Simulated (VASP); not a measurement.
# In2Sb3O: single point with PBE

In2Sb3O:

```
CELL_PARAMETERS angstrom
3.37103 1.94627 3.72551
-3.37103 1.94627 3.72551
0.00000 -3.89253 3.72551
ATOMIC_POSITIONS crystal
In 0.37452 0.37452 0.37452
In 0.62548 0.62548 0.62548
Sb 0.50000 0.00000 0.00000
Sb 0.00000 0.50000 0.00000
Sb 0.00000 0.00000 0.50000
O 0.00000 0.00000 0.00000
```

The cell was generated, and may not be a known phase.

```json
{"Program": "VASP 6.6.1", "Task": "single point", "Functional": "PBE", "Potentials or basis": "VASP PAW PBE potentials, release 64 (In_d, Sb, O)", "Cutoff": "600 eV", "k mesh": "4 × 4 × 4", "Occupations": "gaussian, width 0.2 eV", "Spin": "no spin polarisation"}
```

```json
{
  "Pressure": "-0.2 GPa",
  "Largest force": "0.017 eV/Å",
  "Band gap on the k mesh": "zero (an odd number of electrons rules out a gap without spin polarisation)"
}
```

Forces on the atoms (eV/Å):
```
In   0.000  0.000 -0.017
In   0.000  0.000  0.017
Sb   0.000  0.000  0.000
Sb   0.000  0.000  0.000
Sb   0.000  0.000  0.000
O    0.000  0.000  0.000
```

Stress tensor (GPa, compression positive):
```
-0.25  0.00  0.00
 0.00 -0.25  0.00
 0.00  0.00 -0.05
```

Levels at points of the mesh, in eV from the Fermi level:
| k point | band 20 | band 21 | band 22 | band 23 | band 24 | band 25 | band 26 | band 27 |
| --- | --- | --- | --- | --- | --- | --- | --- | --- |
| (0.00, 0.00, 0.00) | -1.93 | -1.93 | -0.39 | -0.39 | 0.35 | 0.71 | 0.85 | 0.85 |
| (0.50, 0.00, 0.00) | -2.17 | -1.93 | -1.76 | -1.22 | 0.26 | 0.38 | 0.59 | 1.86 |
| (0.50, 0.50, 0.00) | -2.13 | -1.86 | -1.53 | -1.11 | -0.23 | 0.21 | 0.79 | 1.66 |
| (0.50, 0.50, 0.50) | -2.54 | -2.07 | -2.07 | 0.52 | 0.52 | 2.58 | 2.63 | 2.96 |

Wall time 110 s on 1 thread of Intel Xeon 8481C, on a shared host, peak memory 0.36 GiB.

Caveat: spin-orbit coupling is left out, which moves the levels of the heavy elements; an odd number of electrons without spin polarisation forces a metal; a magnetic or distorted state may lie lower.
